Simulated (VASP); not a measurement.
# Mn (P6_3/mmc) in VASP: further runs

The runs below take Mn through single point, relaxation of cell and atoms, with PBE.

Program: VASP 6.6.1. These are calculated values, not measurements. Logs are shortened: lines on timing, memory, paths and dates and some standing lists are left out, and cuts for length are marked.

### Step 1. The cell of the first run

Symmetry: P6_3/mmc, No. 194, hexagonal system. Conventional cell: a = 3.720 Å, b = 3.720 Å, c = 4.312 Å, α = 90.00°, β = 90.00°, γ = 120.00°. Mn (site symmetry -6m2) has 5 Mn at 2.15 to 2.16 Å within 2.8 Å. Mn (site symmetry -6m2) has 3 Mn at 2.15 Å within 2.8 Å.

### Step 2. Single point, PBE

File INCAR:

```
SYSTEM = Mn
PREC = Accurate
ENCUT = 520
EDIFF = 1E-7
ISMEAR = 0
SIGMA = 0.1
LREAL = .FALSE.
LASPH = .TRUE.
NELM = 80
ALGO = Fast
ISIF = 2
LWAVE = .FALSE.
LCHARG = .TRUE.
GGA = PE
LELF = .TRUE.
LVHAR = .TRUE.
NBANDS = 34
```

File KPOINTS:

```
regular mesh
0
G
  6 6 4
  0 0 0
```

File POSCAR:

```
Mn
1.0
    3.7200960862      0.0000000000      0.0000000000
   -1.8600480431      3.2216977151      0.0000000000
    0.0000000000      0.0000000000      4.3123258494
Mn
4
Direct
    0.0000000000      0.0000000000      0.2500000000
    0.0000000000      0.0000000000      0.7500000000
    0.3333333333      0.6666666667      0.7500000000
    0.6666666667      0.3333333333      0.2500000000
```

Potentials or basis: VASP PAW PBE potentials, release 64 (Mn_pv).

Launch:

```console
cat potpaw_PBE.64/Mn_pv/POTCAR > POTCAR
mpirun -np 1 vasp_std > vasp.out
```

OUTCAR:

```text
SYSTEM = Mn
   PREC = Accurate
   ENCUT = 520
   EDIFF = 1E-7
   ISMEAR = 0
   LREAL = .FALSE.
   LASPH = .TRUE.
   NELM = 80
   ISIF = 2
   GGA = PE

 ion  position               nearest neighbor table
   1  0.000  0.000  0.250-   4 2.15   4 2.15   4 2.15   2 2.16   2 2.16   3 3.04   3 3.04   3 3.04
                             3 3.04   3 3.04   3 3.04
   2  0.000  0.000  0.750-   3 2.15   3 2.15   3 2.15   1 2.16   1 2.16   4 3.04   4 3.04   4 3.04
                             4 3.04   4 3.04   4 3.04
   3  0.333  0.667  0.750-   2 2.15   2 2.15   2 2.15   4 3.04   4 3.04   1 3.04   1 3.04   4 3.04
                             4 3.04   1 3.04   1 3.04   1 3.04   1 3.04   4 3.04   4 3.04
   4  0.667  0.333  0.250-   1 2.15   1 2.15   1 2.15   3 3.04   3 3.04   2 3.04   3 3.04   3 3.04
                             2 3.04   2 3.04   2 3.04   2 3.04   2 3.04   3 3.04   3 3.04

  LATTYP: Found a hexagonal cell.
 ALAT       =     3.7200960862
 C/A-ratio  =     1.1591974372

  Lattice vectors:

 A1 = (   3.7200960862,   0.0000000000,   0.0000000000)
 A2 = (  -1.8600480431,   3.2216977151,   0.0000000000)
 A3 = (   0.0000000000,   0.0000000000,   4.3123258494)

Analysis of symmetry for initial positions (statically):
=====================================================================
 Subroutine PRICEL returns:
 Original cell was already a primitive cell.

 Routine SETGRP: Setting up the symmetry group for a
 hexagonal supercell.

 Subroutine GETGRP returns: Found 24 space group operations
 (whereof 12 operations were pure point group operations)
 out of a pool of 24 trial point group operations.

The static configuration has the point symmetry D_3d.
 The point group associated with its full space group is D_6h.

Analysis of symmetry for dynamics (positions and initial velocities):
=====================================================================
 Subroutine PRICEL returns:
 Original cell was already a primitive cell.

 Routine SETGRP: Setting up the symmetry group for a
 hexagonal supercell.

 Subroutine GETGRP returns: Found 24 space group operations
 (whereof 12 operations were pure point group operations)
 out of a pool of 24 trial point group operations.

The dynamic configuration has the point symmetry D_3d.
 The point group associated with its full space group is D_6h.

 Subroutine INISYM returns: Found 24 space group operations
 (whereof 12 operations are pure point group operations),
 and found     1 'primitive' translations

----------------------------------------------------------------------------------------

                                     Primitive cell

  volume of cell :      51.6833

  direct lattice vectors                    reciprocal lattice vectors
     3.720096086  0.000000000  0.000000000     0.268810261  0.155197677  0.000000000
    -1.860048043  3.221697715  0.000000000     0.000000000  0.310395353  0.000000000
     0.000000000  0.000000000  4.312325849     0.000000000  0.000000000  0.231893422

  length of vectors
     3.720096086  3.720096086  4.312325849     0.310395353  0.310395353  0.231893422

  position of ions in fractional coordinates (direct lattice)
     0.000000000  0.000000000  0.250000000
     0.000000000  0.000000000  0.750000000
     0.333333333  0.666666667  0.750000000
     0.666666667  0.333333333  0.250000000

  ion indices of the primitive-cell ions
   primitive index   ion index
                 1           1
                 2           2
                 3           3
                 4           4

----------------------------------------------------------------------------------------

 KPOINTS: regular mesh

Automatic generation of k-mesh.
 Grid dimensions read from file:
 generate k-points for:    6    6    4

 Generating k-lattice:

  Cartesian coordinates                     Fractional coordinates (reciprocal lattice)
     0.044801710  0.025866279  0.000000000     0.166666667  0.000000000  0.000000000
     0.000000000  0.051732559  0.000000000     0.000000000  0.166666667  0.000000000
     0.000000000  0.000000000  0.057973356     0.000000000  0.000000000  0.250000000

  Length of vectors
     0.051732559  0.051732559  0.057973356

  Shift w.r.t. Gamma in fractional coordinates (k-lattice)
     0.000000000  0.000000000  0.000000000

 Subroutine IBZKPT returns following result:
 ===========================================

 Found     21 irreducible k-points:

 Following reciprocal coordinates:
            Coordinates               Weight
  0.000000  0.000000  0.000000      1.000000
  0.166667  0.000000  0.000000      6.000000
  0.333333  0.000000  0.000000      6.000000
  0.500000  0.000000  0.000000      3.000000
  0.166667  0.166667  0.000000      6.000000
  0.333333  0.166667  0.000000     12.000000
[... 13 lines left out ...]
  0.333333  0.166667  0.500000     12.000000
  0.333333  0.333333  0.500000      2.000000
   k-points           NKPTS =     21   k-points in BZ     NKDIM =     21   number of bands    NBANDS=     34
   number of dos      NEDOS =    301   number of ions     NIONS =      4
   total plane-waves  NPLWV =  25088
   dimension x,y,z NGX =    28 NGY =   28 NGZ =   32
   dimension x,y,z NGXF=    56 NGYF=   56 NGZF=   64
   ions per type =               4
   NGX,Y,Z   is equivalent  to a cutoff of  12.51, 12.51, 12.34 a.u.
   NGXF,Y,Z  is equivalent  to a cutoff of  25.03, 25.03, 24.67 a.u.
 SYSTEM =  Mn
   PREC   = accura    normal or accurate (medium, high low for compatibility)
   ISTART =      0    job   : 0-new  1-cont  2-samecut
   ICHARG =      2    charge: 1-file 2-atom 10-const
   ISPIN  =      1    spin polarized calculation?
   LNONCOLLINEAR =      F non collinear calculations
   LSORBIT =      F    spin-orbit coupling
   LASPH  =      T    aspherical Exc in radial PAW
   ENCUT  =  520.0 eV  38.22 Ry    6.18 a.u.   6.92  6.92  8.02*2*pi/ulx,y,z
   NELM   =     80;   NELMIN=  2; NELMDL= -5     # of ELM steps
   EDIFF  = 0.1E-06   stopping-criterion for ELM
   LREAL  =      F    real-space projection
   EDIFFG = 0.1E-05   stopping-criterion for IOM
   NSW    =      0    number of steps for IOM
   IBRION =     -1    ionic relax: 0-MD 1-quasi-New 2-CG
   NFREE  =      0    steps in history (QN), initial steepest desc. (CG)
   ISIF   =      2    stress and relaxation
   ISYM   =      2    0-nonsym 1-usesym 2-fastsym
   POTIM  = 0.5000    time-step for ionic-motion
   TEBEG  =    0.0;   TEEND  =   0.0 temperature during run
   PSTRESS=    0.0 pullay stress
   NELECT =      52.0000    total number of electrons
   NUPDOWN=      -1.0000    fix difference up-down
   EMIN   =  10.00;   EMAX   =-10.00  energy-range for DOS
   EFERMI =   0.00;   METHOD = LEGACY
   ISMEAR =     0;   SIGMA  =   0.10  broadening in eV -4-tet -1-fermi 0-gaus
   EFERMI_NEDOS =   21; number of points for ismear=-14 and -15
   IALGO  =     68    algorithm
   IMIX   =      4    mixing-type and parameters
     AMIX     =   0.40;   BMIX     =  1.00
     AMIX_MAG =   1.60;   BMIX_MAG =  1.00
  volume/ion in A,a.u.               =      12.92        87.19
  Fermi-wavevector in a.u.,A,eV,Ry     =   1.640435  3.099973 36.613658  2.691028
  Thomas-Fermi vector in A             =   2.731074
   LORBIT       =      0    0 simple, 1 ext, 2 COOP (PROOUT), +10 PAW based schemes
   GGA     = PE    functional components
   LHFCALC =     F    Hartree Fock is set to
   AEXX    =    0.0000 exact exchange contribution
   IVDW    =     0    specifies the selected vdW correction
   LEPSILON=     F    determine dielectric tensor
   LRPA    =     F    only Hartree local field effects (RPA)
 non-spin polarized calculation
 RMM-DIIS sequential band-by-band and
 Gauss-broadening in eV      SIGMA  =   0.10
  energy-cutoff  :      520.00
  volume of cell :       51.68
 maximum number of plane-waves:      1404
 NGX is ok and might be reduce to    28
   NGX = 13   NGY = 13   NGZ = 17

 number of electron      52.0000033 magnetization

 Free energy of the ion-electron system (eV)
  ---------------------------------------------------
  ext. energy  EPLUGINS =         0.00000000
  ---------------------------------------------------
  free energy    TOTEN  =       -32.51286791 eV

  energy without entropy =      -32.48358320  energy(sigma->0) =      -32.49822556

 E-fermi :   8.4312     XC(G=0): -12.7144

 val. band max:        8.4238098418   @ k =   0.1667   0.1667   0.5000
 cond. band min:       8.4867647361   @ k =   0.3333   0.1667   0.2500
 fundamental gap:      0.0629548942
 Fermi energy:         8.4312328432

 k-point     1 :       0.0000    0.0000    0.0000
  band No.  band energies     occupation
      1     -40.6723      2.00000
      2     -40.2563      2.00000
      3     -40.2563      2.00000
      4     -40.1476      2.00000
      5     -40.1476      2.00000
      6     -39.6559      2.00000
[... 26 lines left out ...]
     33       9.6128      0.00000
     34      10.3592      0.00000

 k-point     2 :       0.1667    0.0000    0.0000
  band No.  band energies     occupation
      1     -40.6668      2.00000
      2     -40.2821      2.00000
      3     -40.2183      2.00000
      4     -40.1632      2.00000
      5     -40.0998      2.00000
      6     -39.6579      2.00000
[... 26 lines left out ...]
     33      10.4398      0.00000
     34      10.7130      0.00000

 k-point     3 :       0.3333    0.0000    0.0000
  band No.  band energies     occupation
      1     -40.6557      2.00000
      2     -40.3285      2.00000
      3     -40.1944      2.00000
      4     -40.1196      2.00000
      5     -39.9927      2.00000
      6     -39.6615      2.00000
[... 26 lines left out ...]
     33      10.6341      0.00000
     34      11.7542      0.00000
[... 593 lines left out ...]
 k-point    20 :       0.3333    0.1667    0.5000
  band No.  band energies     occupation
      1     -40.2984      2.00000
      2     -40.2984      2.00000
      3     -40.0017      2.00000
      4     -40.0017      2.00000
      5     -39.9417      2.00000
      6     -39.9417      2.00000
[... 26 lines left out ...]
     33      10.1725      0.00000
     34      10.1725      0.00000

 k-point    21 :       0.3333    0.3333    0.5000
  band No.  band energies     occupation
      1     -40.3233      2.00000
      2     -40.3233      2.00000
      3     -39.9943      2.00000
      4     -39.9943      2.00000
      5     -39.8091      2.00000
      6     -39.8091      2.00000
[... 26 lines left out ...]
     33      11.2114      0.00000
     34      11.2293      0.00000

------------------------ aborting loop because EDIFF is reached ----------------------------------------

  FORCE on cell =-STRESS in cart. coord.  units (eV):
  Direction    XX          YY          ZZ          XY          YZ          ZX
  --------------------------------------------------------------------------------------
  -------------------------------------------------------------------------------------
  Total        0.1266503      0.1266503      0.0249476      0.0000000      0.0000000      0.0000000
  in kB        3.9261459      3.9261459      0.7733719      0.0000000      0.0000000      0.0000000
  external PRESSURE =       2.8752212 kB  Pullay stress =       0.0000000 kB

 VOLUME and BASIS-vectors are now :
 -----------------------------------------------------------------------------
  energy-cutoff  :      520.00
  volume of cell :       51.68
      direct lattice vectors                 reciprocal lattice vectors
     3.720096086  0.000000000  0.000000000     0.268810261  0.155197677  0.000000000
    -1.860048043  3.221697715  0.000000000     0.000000000  0.310395353  0.000000000
     0.000000000  0.000000000  4.312325849     0.000000000  0.000000000  0.231893422

 POSITION                                       TOTAL-FORCE (eV/Angst)
 -----------------------------------------------------------------------------------
      0.00000      0.00000      1.07808         0.000000     -0.000000     -0.000000
      0.00000      0.00000      3.23424         0.000000      0.000000      0.000000
     -0.00000      2.14780      3.23424         0.000000     -0.000000      0.000000
      1.86005      1.07390      1.07808        -0.000000      0.000000      0.000000
 -----------------------------------------------------------------------------------
    total drift:                                0.000000     -0.000000      0.000000

  FREE ENERGIE OF THE ION-ELECTRON SYSTEM (eV)
  ---------------------------------------------------
  free  energy   TOTEN  =       -32.5128679066 eV

  energy  without entropy=      -32.4835832049  energy(sigma->0) =      -32.49822556
```

Wall time 40 s (1 thread of Intel Xeon Platinum 8259CL at 2.50GHz (Skylake/Cascade Lake), shared host); peak memory 0.17 GiB.

Results:

```
Free energy            : -32.5129 eV
Pressure               : 0.3 GPa
Band gap on the k mesh : zero (band 26 reaches 8.76 eV, above the bottom of band 27 at 7.77 eV)
```

Levels at points of the mesh, in eV from the Fermi level:
| k point | band 23 | band 24 | band 25 | band 26 | band 27 | band 28 | band 29 | band 30 |
| --- | --- | --- | --- | --- | --- | --- | --- | --- |
| (0.00, 0.00, 0.00) | -1.40 | -0.92 | -0.92 | -0.66 | -0.66 | -0.17 | 0.06 | 0.78 |
| (0.50, 0.00, 0.00) | -1.44 | -1.40 | -0.35 | 0.19 | 0.32 | 1.00 | 1.23 | 1.23 |
| (0.00, 0.00, 0.50) | -1.47 | -1.47 | -0.55 | -0.55 | -0.55 | -0.55 | 0.29 | 0.29 |
| (0.50, 0.00, 0.50) | -1.82 | -1.82 | -0.57 | -0.57 | 0.80 | 0.80 | 0.88 | 0.88 |

Caveat: the k points lie up to 0.36 Å⁻¹ apart; the run has no spin polarisation.

### Step 3. Relaxation of cell and atoms, PBE

This run uses another cell than the first one, of 12.98 Å³/atom, 1.005 times its volume.

File INCAR:

```
SYSTEM = Mn
PREC     = Accurate       ! precision mode
ENCUT    = 600            ! plane-wave cutoff, eV
EDIFF    = 1E-7           ! SCF threshold, eV
ISMEAR   = 0              ! smearing method
SIGMA    = 0.1            ! smearing width, eV
LREAL    = .FALSE.        ! projectors in reciprocal space
LASPH    = .TRUE.         ! aspherical terms in the spheres
NELM     = 100            ! most SCF steps
ALGO     = Normal         ! electronic algorithm
ISIF     = 3              ! what is computed and relaxed
LWAVE    = .FALSE.        ! write WAVECAR
LCHARG   = .FALSE.        ! write CHGCAR
GGA      = PE             ! functional
IBRION   = 2              ! ionic algorithm
NSW      = 90             ! ionic steps
EDIFFG   = -0.04          ! ionic threshold
```

KPOINTS is that of step 2.

File POSCAR:

```
Mn
1.0
    3.6933950785      0.0000000000      0.0000000000
   -1.8466975393      3.1985739642      0.0000000000
    0.0000000000      0.0000000000      4.3965930318
Mn
4
Direct
    0.0000000000      0.0000000000      0.2500000000
    0.0000000000      0.0000000000      0.7500000000
    0.3333333333      0.6666666667      0.7500000000
    0.6666666667      0.3333333333      0.2500000000
```

Potentials or basis: VASP PAW PBE potentials, release 64 (Mn_pv).

Launch:

```console
cat potpaw_PBE.64/Mn_pv/POTCAR > POTCAR
mpirun -np 1 vasp_std > vasp.out
```

It took 77 s on 1 thread of Intel Xeon Platinum 8259CL at 2.50GHz (Skylake/Cascade Lake), shared host; peak memory 0.19 GiB.

Results (log left out):

| Property | Result |
| --- | --- |
| Free energy | -32.5127 eV |
| Relaxed volume | 12.95 Å³/atom |
| Relaxed cell | a = 3.723 Å, b = 3.723 Å, c = 4.315 Å, α = 90.00°, β = 90.00°, γ = 120.00° |
| Space group after relaxing (to 0.05 Å) | P6_3/mmc (No. 194) |
| Energy gained by relaxing | 5.1 meV/atom |
| Ionic steps | 2 |
| Pressure after relaxing | -0.2 GPa |
| Band gap on the k mesh | zero (band 26 reaches 8.73 eV, above the bottom of band 27 at 7.75 eV) |

Stress tensor (GPa, compression positive):
```
-0.09  0.00  0.00
 0.00 -0.09  0.00
 0.00  0.00 -0.32
```

Step by step:
```csv
step,energy change (eV),largest force (eV/Å),pressure (GPa),volume (Å³)
1,0.0000,0.0000,-0.23,51.94
2,-0.0202,0.0000,-0.17,51.79
```

Final structure:
```
CELL_PARAMETERS angstrom
3.72287 0.00000 0.00000
-1.86144 3.22410 0.00000
0.00000 0.00000 4.31474
ATOMIC_POSITIONS crystal
Mn 0.00000 0.00000 0.25000
Mn 0.00000 0.00000 0.75000
Mn 0.33333 0.66667 0.75000
Mn 0.66667 0.33333 0.25000
```

Levels at points of the mesh, in eV from the Fermi level:
| k point | band 22 | band 23 | band 24 | band 25 | band 26 | band 27 | band 28 | band 29 | band 30 | band 31 |
| --- | --- | --- | --- | --- | --- | --- | --- | --- | --- | --- |
| (0.00, 0.00, 0.00) | -1.39 | -1.39 | -0.92 | -0.92 | -0.66 | -0.66 | -0.17 | 0.06 | 0.77 | 0.77 |
| (0.50, 0.00, 0.00) | -2.17 | -1.44 | -1.40 | -0.35 | 0.19 | 0.32 | 1.00 | 1.23 | 1.23 | 1.39 |
| (0.00, 0.00, 0.50) | -1.46 | -1.46 | -1.46 | -0.54 | -0.54 | -0.54 | -0.54 | 0.29 | 0.29 | 0.49 |
| (0.50, 0.00, 0.50) | -2.28 | -1.81 | -1.81 | -0.57 | -0.57 | 0.80 | 0.80 | 0.88 | 0.88 | 1.34 |

Caveat: the run has no spin polarisation. Spin polarisation is off, so any magnetic state and its effect on volume and gap are missing.

### Step 4. Single point, PBE

File INCAR:

```
PREC = Accurate
ENCUT = 520
EDIFF = 1E-6
ISMEAR = 0
SIGMA = 0.1
LREAL = False
LASPH = True
NELM = 60
ALGO = Fast
ISIF = 2
LWAVE = False
LCHARG = False
GGA = PE
NBANDS = 34
```

File KPOINTS:

```
Automatic mesh
0
Gamma
  15 15 12
```

File POSCAR:

```
Mn
1.0
    3.7110302743      0.0000000000      0.0000000000
   -1.8555151372      3.2138464918      0.0000000000
    0.0000000000      0.0000000000      4.3251646621
Mn
4
Direct
    0.0000000000      0.0000000000      0.2500000000
    0.0000000000      0.0000000000      0.7500000000
    0.3333333333      0.6666666667      0.7500000000
    0.6666666667      0.3333333333      0.2500000000
```

Launch:

```console
cat potpaw_PBE.64/Mn_pv/POTCAR > POTCAR
mpirun -np 1 vasp_std > vasp.out
```

Wall time 4.3 min (1 thread of Intel Xeon Platinum 8259CL at 2.50GHz (Skylake/Cascade Lake), shared host); peak memory 0.33 GiB.

The run converged. Its results:

* Free energy: -32.5055 eV
* Pressure: 0.6 GPa
* Band gap on the k mesh: zero (band 26 reaches 8.81 eV, above the bottom of band 27 at 7.79 eV)

Stress tensor (GPa, compression positive):
```
0.75 0.00 0.00
0.00 0.75 0.00
0.00 0.00 0.37
```

Levels at points of the mesh, in eV from the Fermi level:
```tsv
k point	band 24	band 25	band 26	band 27	band 28	band 29
(0.00, 0.00, 0.00)	-0.92	-0.92	-0.66	-0.66	-0.16	0.01
(0.00, 0.00, 0.50)	-1.45	-0.55	-0.55	-0.55	-0.55	0.30
```

Caveat: the run has no spin polarisation. Spin polarisation is off, so any magnetic state and its effect on volume and gap are missing.

### Step 5. The runs side by side

```csv
task,cell,k mesh,cutoff (eV),gap on the mesh (eV),pressure (GPa)
single point,"a = 3.720, b = 3.720, c = 4.312 Å, angles 90.0, 90.0, 120.0°, 4 atoms",6 × 6 × 4,520,none,0.3
relaxation of cell and atoms,"relaxed from a = 3.693, b = 3.693, c = 4.397 Å, angles 90.0, 90.0, 120.0°, 4 atoms",6 × 6 × 4,600,none,-0.2
single point,"a = 3.711, b = 3.711, c = 4.325 Å, angles 90.0, 90.0, 120.0°, 4 atoms",15 × 15 × 12,520,none,0.6
```

Alike in all rows: level PBE; potentials or basis VASP PAW PBE potentials, release 64 (Mn_pv); no spin polarisation; smearing gaussian 0.1 eV.

Caveats: some runs use coarse meshes; the run has no spin polarisation.

Total energies depend on the potentials used, so only differences within one code and one set of settings carry meaning.
